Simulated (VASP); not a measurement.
# Si (I4/mmm) in VASP: further runs, part 2 of 2

VASP 6.6.1. Earlier steps stand in the parts before.

**4. Single point, LDA**

File INCAR:

```
SYSTEM = Si
PREC = Accurate ; ENCUT = 500
EDIFF = 1E-6 ; ISMEAR = 0
SIGMA = 0.03 ; LREAL = .FALSE.
LASPH = .TRUE. ; NELM = 120
ALGO = Normal ; ISIF = 2
LWAVE = .FALSE. ; LCHARG = .FALSE.
GGA = CA ; NBANDS = 26
GGA_COMPAT = .FALSE.
```

File KPOINTS:

```
regular mesh
0
G
  10 10 4
  0 0 0
```

File POSCAR:

```
Si
1.0
    0.0000000000      0.0000000000      3.8167298959
    3.3012718583     -3.3012718583     -1.9083649480
    6.6025437166      6.6025437166      0.0000000000
Si
8
Direct
    0.0000000000      0.0000000000      0.1788433299
    0.5000000000      0.0000000000      0.6788433299
    0.5000000000      0.0000000000      0.3211566701
    0.0000000000      0.0000000000      0.8211566701
    0.8211566701      0.6423133401      0.0000000000
    0.3211566701      0.6423133401      0.5000000000
    0.1788433299      0.3576866599      0.0000000000
    0.6788433299      0.3576866599      0.5000000000
```

Potentials or basis: VASP PAW LDA potentials, release 64 (Si).

Command:

```bash
$ cat potpaw_LDA.64/Si/POTCAR > POTCAR
$ mpirun -np 1 vasp_std > vasp.out
```

OUTCAR:

```text
SYSTEM = Si
   PREC = Accurate
   ENCUT = 500
   EDIFF = 1E-6
   ISMEAR = 0
   LREAL = .FALSE.
   LASPH = .TRUE.
   NELM = 120
   ISIF = 2
   GGA = CA

 ion  position               nearest neighbor table
   1  0.000  0.000  0.179-   3 2.33   3 2.33   7 2.36   5 2.36
   2  0.500  0.000  0.679-   4 2.33   4 2.33   8 2.36   6 2.36
   3  0.500  0.000  0.321-   1 2.33   1 2.33   8 2.36   6 2.36
   4  0.000  0.000  0.821-   2 2.33   2 2.33   7 2.36   5 2.36
   5  0.821  0.642  0.000-   7 2.33   7 2.33   1 2.36   4 2.36
   6  0.321  0.642  0.500-   8 2.33   8 2.33   2 2.36   3 2.36
   7  0.179  0.358  0.000-   5 2.33   5 2.33   4 2.36   1 2.36
   8  0.679  0.358  0.500-   6 2.33   6 2.33   3 2.36   2 2.36

  LATTYP: Found a base centered orthorhombic cell.
 ALAT       =     3.8167298959
 B/A-ratio  =     2.4464416201
 C/A-ratio  =     2.4464416201

  Lattice vectors:

 A1 = (  -3.3012718583,   3.3012718583,   1.9083649480)
 A2 = (   3.3012718583,  -3.3012718583,   1.9083649479)
 A3 = (   6.6025437166,   6.6025437166,   0.0000000000)

[... 205 lines left out ...]
 Fermi energy:         5.6749166684

 k-point     1 :       0.0000    0.0000    0.0000
  band No.  band energies     occupation
      1      -6.5925      2.00000
      2      -5.5605      2.00000
      3      -4.6257      2.00000
      4      -2.2739      2.00000
      5      -0.0307      2.00000
      6      -0.0307      2.00000
[... 685 lines left out ...]
     25       9.7836      0.00000
     26      10.1119      0.00000

 [... further k-points ...]

------------------------ aborting loop because EDIFF is reached ----------------------------------------

  FORCE on cell =-STRESS in cart. coord.  units (eV):
  Direction    XX          YY          ZZ          XY          YZ          ZX
  --------------------------------------------------------------------------------------
  -------------------------------------------------------------------------------------
  Total        0.0906502      0.0906502     -0.0081215      0.0009632      0.0000000     -0.0000000
  in kB        0.8729022      0.8729022     -0.0782045      0.0092749      0.0000000     -0.0000000
  external PRESSURE =       0.5558666 kB  Pullay stress =       0.0000000 kB

 VOLUME and BASIS-vectors are now :
 -----------------------------------------------------------------------------
  energy-cutoff  :      500.00
  volume of cell :      166.38
      direct lattice vectors                 reciprocal lattice vectors
     0.000000000  0.000000000  3.816729896     0.075728389 -0.075728389  0.262004393
     3.301271858 -3.301271858 -1.908364948     0.151456778 -0.151456778  0.000000000
     6.602543717  6.602543717  0.000000000     0.075728389  0.075728389  0.000000000

 POSITION                                       TOTAL-FORCE (eV/Angst)
 -----------------------------------------------------------------------------------
      1.18082      1.18082      0.00000        -0.001467     -0.001467      0.000000
      4.48209      4.48209      1.90836        -0.001467     -0.001467      0.000000
      2.12045      2.12045      1.90836         0.001467      0.001467      0.000000
      5.42172      5.42172      0.00000         0.001467      0.001467      0.000000
      2.12045     -2.12045      1.90836         0.001444     -0.001444     -0.000000
      5.42172      1.18082      0.00000         0.001444     -0.001444     -0.000000
      1.18082     -1.18082     -0.00000        -0.001444      0.001444      0.000000
      4.48209      2.12045      1.90836        -0.001444      0.001444      0.000000
 -----------------------------------------------------------------------------------
    total drift:                               -0.000000     -0.000000     -0.000000

  FREE ENERGIE OF THE ION-ELECTRON SYSTEM (eV)
  ---------------------------------------------------
  free  energy   TOTEN  =       -46.7636835602 eV

  energy  without entropy=      -46.7636829397  energy(sigma->0) =      -46.76368325
```

stdout:

```text
POSCAR found type information on POSCAR Si
 POSCAR found :  1 types and       8 ions
 scaLAPACK will be used
 LDA part: xc-table for (Slater(with rela. corr.)+CA(PZ))
 , standard interpolation
 POSCAR, INCAR and KPOINTS ok, starting setup
 FFT: planning ... GRIDC
 FFT: planning ... GRID_SOFT
 FFT: planning ... GRID
 WAVECAR not read
 entering main loop
```

Wall time 5.7 min (1 thread of Oxide Virtual Turin-like, shared host); peak memory 0.34 GiB.

Results:

```yaml
Free_energy: -46.7637 eV
Pressure: 0.1 GPa
Band_gap_on_the_k_mesh: 0.15 eV
```

Forces on the atoms (eV/Å):
```
Si  -0.001 -0.001  0.000
Si  -0.001 -0.001  0.000
Si   0.001  0.001  0.000
Si   0.001  0.001  0.000
Si   0.001 -0.001  0.000
Si   0.001 -0.001  0.000
Si  -0.001  0.001  0.000
Si  -0.001  0.001  0.000
```

Stress tensor (GPa, compression positive):
```
 0.09  0.00  0.00
 0.00  0.09  0.00
 0.00  0.00 -0.01
```

**5. Summary**

```csv
task,cell,k mesh,cutoff (eV),smearing,gap on the mesh (eV),pressure (GPa)
relaxation of cell and atoms,"relaxed from a = 5.081 Å, angles 98.2, 98.2, 135.5°, 4 atoms, atomic positions A",10 × 10 × 10,600,gaussian 0.01 eV,0.20,0.0
single point,"a = 3.817, b = 6.603, c = 6.603 Å, 8 atoms, atomic positions B",10 × 6 × 6,500,gaussian 0.03 eV,0.10,0.1
single point,"a = 3.817, b = 5.044, c = 9.337 Å, angles 90.0, 90.0, 112.2°, 8 atoms, atomic positions B",10 × 10 × 4,500,gaussian 0.03 eV,0.15,0.1
```

Alike in all rows: level LDA; potentials or basis VASP PAW LDA potentials, release 64 (Si); no spin polarisation.

Absolute energies hang on the potentials; compare differences alone.
